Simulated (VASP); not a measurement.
# Tc3Pt (Pm-3m) in VASP: a series of runs

The runs below take Tc3Pt through single point, relaxation of volume and atoms at fixed shape, with LDA.

Everything below comes from runs of VASP 6.6.1. Logs are shortened: lines on timing, memory, paths and dates and some standing lists are left out, and cuts for length are marked.

## Step 1: The cell of the first run

Symmetry: Pm-3m, No. 221, cubic system. The conventional cell has a = 3.819 Å, b = 3.819 Å, c = 3.819 Å, α = 90.00°, β = 90.00°, γ = 90.00°. Within 3.6 Å of Tc (site symmetry 4/mmm) lie 8 Tc at 2.70 Å and 4 Pt at 2.70 Å. Within 3.6 Å of Pt (site symmetry m-3m) lie 12 Tc at 2.70 Å.

## Step 2: Single point, LDA

The input, INCAR:

```
  PREC = Accurate
  ENCUT = 520
  EDIFF = 1E-6
  ISMEAR = -1
  SIGMA = 0.05
  LREAL = F
  LASPH = T
  NELM = 100
  ALGO = Normal
  ISIF = 2
  LWAVE = F
  LCHARG = F
  NBANDS = 32
```

The input, KPOINTS:

```
regular mesh
0
Gamma
  7 7 7
```

The input, POSCAR:

```
Tc3Pt
1.0
    3.8186373890      0.0000000000      0.0000000000
    0.0000000000      3.8186373890      0.0000000000
    0.0000000000      0.0000000000      3.8186373890
Tc Pt
3 1
Direct
    0.0000000000      0.0000000000      0.0000000000
    0.0000000000      0.5000000000      0.5000000000
    0.5000000000      0.0000000000      0.5000000000
    0.5000000000      0.5000000000      0.0000000000
```

Potentials or basis: VASP PAW LDA potentials, release 64 (Tc_pv, Pt).

Run with:

```sh
cat potpaw_LDA.64/Tc_pv/POTCAR potpaw_LDA.64/Pt/POTCAR > POTCAR
mpirun -np 1 vasp_std > vasp.out
```

OUTCAR:

```text
PREC = Accurate
   ENCUT = 520
   EDIFF = 1E-6
   ISMEAR = -1
   LREAL = F
   LASPH = T
   NELM = 100
   ISIF = 2

 ion  position               nearest neighbor table
   1  0.000  0.000  0.000-   2 2.70   3 2.70   4 2.70   2 2.70   3 2.70   2 2.70   4 2.70   2 2.70
                             3 2.70   4 2.70   3 2.70   4 2.70
   2  0.000  0.500  0.500-   1 2.70   3 2.70   4 2.70   1 2.70   4 2.70   1 2.70   3 2.70   1 2.70
                             3 2.70   4 2.70   4 2.70   3 2.70
   3  0.500  0.000  0.500-   1 2.70   2 2.70   4 2.70   1 2.70   4 2.70   2 2.70   4 2.70   4 2.70
                             1 2.70   2 2.70   1 2.70   2 2.70
   4  0.500  0.500  0.000-   1 2.70   2 2.70   3 2.70   2 2.70   3 2.70   1 2.70   3 2.70   3 2.70
                             1 2.70   2 2.70   2 2.70   1 2.70

  LATTYP: Found a simple cubic cell.
 ALAT       =     3.8186373890

  Lattice vectors:

 A1 = (   3.8186373890,   0.0000000000,   0.0000000000)
 A2 = (   0.0000000000,   3.8186373890,   0.0000000000)
 A3 = (   0.0000000000,   0.0000000000,   3.8186373890)

Analysis of symmetry for initial positions (statically):
=====================================================================
 Subroutine PRICEL returns:
 Original cell was already a primitive cell.

 Routine SETGRP: Setting up the symmetry group for a
 simple cubic supercell.

 Subroutine GETGRP returns: Found 48 space group operations
 (whereof 16 operations were pure point group operations)
 out of a pool of 48 trial point group operations.

The static configuration has the point symmetry D_4h.
 The point group associated with its full space group is O_h .

Analysis of symmetry for dynamics (positions and initial velocities):
=====================================================================
 Subroutine PRICEL returns:
 Original cell was already a primitive cell.

 Routine SETGRP: Setting up the symmetry group for a
 simple cubic supercell.

 Subroutine GETGRP returns: Found 48 space group operations
 (whereof 16 operations were pure point group operations)
 out of a pool of 48 trial point group operations.

The dynamic configuration has the point symmetry D_4h.
 The point group associated with its full space group is O_h .

 Subroutine INISYM returns: Found 48 space group operations
 (whereof 16 operations are pure point group operations),
 and found     1 'primitive' translations

[... 92 lines left out ...]
   NELM   =    100;   NELMIN=  2; NELMDL= -5     # of ELM steps
   EDIFF  = 0.1E-05   stopping-criterion for ELM
   LREAL  =      F    real-space projection
   EDIFFG = 0.1E-04   stopping-criterion for IOM
   NSW    =      0    number of steps for IOM
   IBRION =     -1    ionic relax: 0-MD 1-quasi-New 2-CG
   NFREE  =      0    steps in history (QN), initial steepest desc. (CG)
   ISIF   =      2    stress and relaxation
   ISYM   =      2    0-nonsym 1-usesym 2-fastsym
   POTIM  = 0.5000    time-step for ionic-motion
   TEBEG  =    0.0;   TEEND  =   0.0 temperature during run
   PSTRESS=    0.0 pullay stress
   NELECT =      49.0000    total number of electrons
   NUPDOWN=      -1.0000    fix difference up-down
   EMIN   =  10.00;   EMAX   =-10.00  energy-range for DOS
   EFERMI =   0.00;   METHOD = LEGACY
   ISMEAR =    -1;   SIGMA  =   0.05  broadening in eV -4-tet -1-fermi 0-gaus
   EFERMI_NEDOS =   21; number of points for ismear=-14 and -15
   IALGO  =     38    algorithm
   IMIX   =      4    mixing-type and parameters
     AMIX     =   0.40;   BMIX     =  1.00
     AMIX_MAG =   1.60;   BMIX_MAG =  1.00
  volume/ion in A,a.u.               =      13.92        93.94
  Fermi-wavevector in a.u.,A,eV,Ry     =   1.568791  2.964585 33.485371  2.461105
  Thomas-Fermi vector in A             =   2.670770
   LORBIT       =      0    0 simple, 1 ext, 2 COOP (PROOUT), +10 PAW based schemes
   GGA     = CA    functional components
   LHFCALC =     F    Hartree Fock is set to
   AEXX    =    0.0000 exact exchange contribution
   IVDW    =     0    specifies the selected vdW correction
   LEPSILON=     F    determine dielectric tensor
   LRPA    =     F    only Hartree local field effects (RPA)
 non-spin polarized calculation
  energy-cutoff  :      520.00
  volume of cell :       55.68
 maximum number of plane-waves:      1511
   NGX = 15   NGY = 15   NGZ = 15

 number of electron      48.9999992 magnetization

 Free energy of the ion-electron system (eV)
  ---------------------------------------------------
  ext. energy  EPLUGINS =         0.00000000
  ---------------------------------------------------
  free energy    TOTEN  =       -43.20741160 eV

  energy without entropy =      -43.15564833  energy(sigma->0) =      -43.18152997

 E-fermi :  13.3242     XC(G=0): -14.1885

 val. band max:       13.3126581884   @ k =   0.2857   0.1429   0.0000
 cond. band min:      13.3304619366   @ k =   0.2857   0.2857   0.0000
 fundamental gap:      0.0178037482
 Fermi energy:        13.3242006623

 k-point     1 :       0.0000    0.0000    0.0000
  band No.  band energies     occupation
      1     -26.1649      2.00000
      2     -26.1649      2.00000
      3     -26.1649      2.00000
      4     -25.5872      2.00000
      5     -25.5872      2.00000
      6     -25.5872      2.00000
[... 689 lines left out ...]
     31      16.1754      0.00000
     32      16.5238      0.00000

------------------------ aborting loop because EDIFF is reached ----------------------------------------

  FORCE on cell =-STRESS in cart. coord.  units (eV):
  Direction    XX          YY          ZZ          XY          YZ          ZX
  --------------------------------------------------------------------------------------
  -------------------------------------------------------------------------------------
  Total        0.0890570      0.0890570      0.0890570      0.0000000     -0.0000000      0.0000000
  in kB        2.5624367      2.5624367      2.5624367      0.0000000     -0.0000000      0.0000000
  external PRESSURE =       2.5624367 kB  Pullay stress =       0.0000000 kB

 VOLUME and BASIS-vectors are now :
 -----------------------------------------------------------------------------
  energy-cutoff  :      520.00
  volume of cell :       55.68
      direct lattice vectors                 reciprocal lattice vectors
     3.818637389  0.000000000  0.000000000     0.261873516  0.000000000  0.000000000
     0.000000000  3.818637389  0.000000000     0.000000000  0.261873516  0.000000000
     0.000000000  0.000000000  3.818637389     0.000000000  0.000000000  0.261873516

 POSITION                                       TOTAL-FORCE (eV/Angst)
 -----------------------------------------------------------------------------------
      0.00000      0.00000      0.00000         0.000000      0.000000      0.000000
      0.00000      1.90932      1.90932         0.000000      0.000000      0.000000
      1.90932      0.00000      1.90932         0.000000      0.000000      0.000000
      1.90932      1.90932      0.00000         0.000000      0.000000      0.000000
 -----------------------------------------------------------------------------------
    total drift:                                0.000000      0.000000      0.000000

  FREE ENERGIE OF THE ION-ELECTRON SYSTEM (eV)
  ---------------------------------------------------
  free  energy   TOTEN  =       -43.2074116044 eV

  energy  without entropy=      -43.1556483257  energy(sigma->0) =      -43.18152997
```

Wall time 11 s (1 thread of Intel Xeon 6975P-C (Granite Rapids), shared host); peak memory 0.16 GiB.

What came out:

```
Free energy            : -43.2074 eV
Pressure               : 0.3 GPa
Band gap on the k mesh : zero (an odd number of electrons rules out a gap without spin polarisation)
```

Levels at points of the mesh, in eV from the Fermi level:
| k point | band 22 | band 23 | band 24 | band 25 | band 26 | band 27 |
| --- | --- | --- | --- | --- | --- | --- |
| (0.00, 0.00, 0.00) | 1.95 | 1.95 | 1.99 | 1.99 | 1.99 | 2.71 |

Caveat: spin-orbit coupling is left out, which moves the levels of the heavy elements.

## Step 3: Relaxation of volume and atoms at fixed shape, LDA

This run uses another cell than the first one, of 14.46 Å³/atom.

The input, INCAR:

```
SYSTEM = Tc3Pt
PREC     = Accurate       ! precision mode
ENCUT    = 600            ! plane-wave cutoff, eV
EDIFF    = 1E-6           ! SCF threshold, eV
ISMEAR   = -1             ! smearing method
SIGMA    = 0.05           ! smearing width, eV
LREAL    = .False.        ! projectors in reciprocal space
LASPH    = .True.         ! aspherical terms in the spheres
NELM     = 80             ! most SCF steps
ALGO     = Normal         ! electronic algorithm
ISIF     = 8              ! what is computed and relaxed
LWAVE    = .False.        ! write WAVECAR
LCHARG   = .False.        ! write CHGCAR
GGA      = CA             ! functional
IBRION   = 2              ! ionic algorithm
NSW      = 80             ! ionic steps
EDIFFG   = -0.01          ! ionic threshold
```

The input, KPOINTS:

```
Automatic mesh
0
Gamma
  7 7 7
  0 0 0
```

The input, POSCAR:

```
Tc3Pt
1.0
    3.8675000000      0.0000000000      0.0000000000
    0.0000000000      3.8675000000      0.0000000000
    0.0000000000      0.0000000000      3.8675000000
Tc Pt
3 1
Direct
    0.0000000000      0.0000000000      0.0000000000
    0.0000000000      0.5000000000      0.5000000000
    0.5000000000      0.0000000000      0.5000000000
    0.5000000000      0.5000000000      0.0000000000
```

Potentials or basis: VASP PAW LDA potentials, release 64 (Tc_pv, Pt).

Run with:

```sh
cat potpaw_LDA.64/Tc_pv/POTCAR potpaw_LDA.64/Pt/POTCAR > POTCAR
mpirun -np 1 vasp_std > vasp.out
```

Wall time 55 s (1 thread of Intel Xeon 6975P-C (Granite Rapids), shared host); peak memory 0.19 GiB.

The run converged. Its results:

```yaml
Free_energy: -43.2092 eV
Relaxed_volume: 13.94 Å³/atom
Relaxed_cell: a = 3.820 Å, b = 3.820 Å, c = 3.820 Å, α = 90.00°, β = 90.00°, γ = 90.00°
Space_group_after_relaxing_to_0.1_Å: Pm-3m (No. 221)
Energy_gained_by_relaxing: 20.0 meV/atom
Ionic_steps: 7
Pressure_after_relaxing: 0.0 GPa
Band_gap_on_the_k_mesh: zero (an odd number of electrons rules out a gap without spin polarisation)
```

The path:
```tsv
step	energy change (eV)	largest force (eV/Å)	pressure (GPa)	volume (Å³)
1	0.0000	0.0000	-11.78	57.85
2	0.9047	0.0000	55.64	49.39
3	-0.0799	0.0000	-0.66	55.85
4	-0.0801	0.0000	-0.15	55.76
5	-0.0801	0.0000	0.13	55.72
6	-0.0801	0.0000	-0.29	55.80
7	-0.0801	0.0000	-0.02	55.74
```

Final structure:
```xyz
4
Lattice="3.8200 0.0000 0.0000 0.0000 3.8200 0.0000 0.0000 0.0000 3.8200" Properties=species:S:1:pos:R:3 pbc="T T T"
Tc    0.0000    0.0000    0.0000
Tc    0.0000    1.9100    1.9100
Tc    1.9100    0.0000    1.9100
Pt    1.9100    1.9100    0.0000
```

Levels at points of the mesh, in eV from the Fermi level:
| k point | band 21 | band 22 | band 23 | band 24 | band 25 | band 26 | band 27 | band 28 |
| --- | --- | --- | --- | --- | --- | --- | --- | --- |
| (0.00, 0.00, 0.00) | -0.43 | 1.95 | 1.95 | 1.99 | 1.99 | 1.99 | 2.71 | 3.11 |

Caveat: spin-orbit coupling is left out, which moves the levels of the heavy elements.
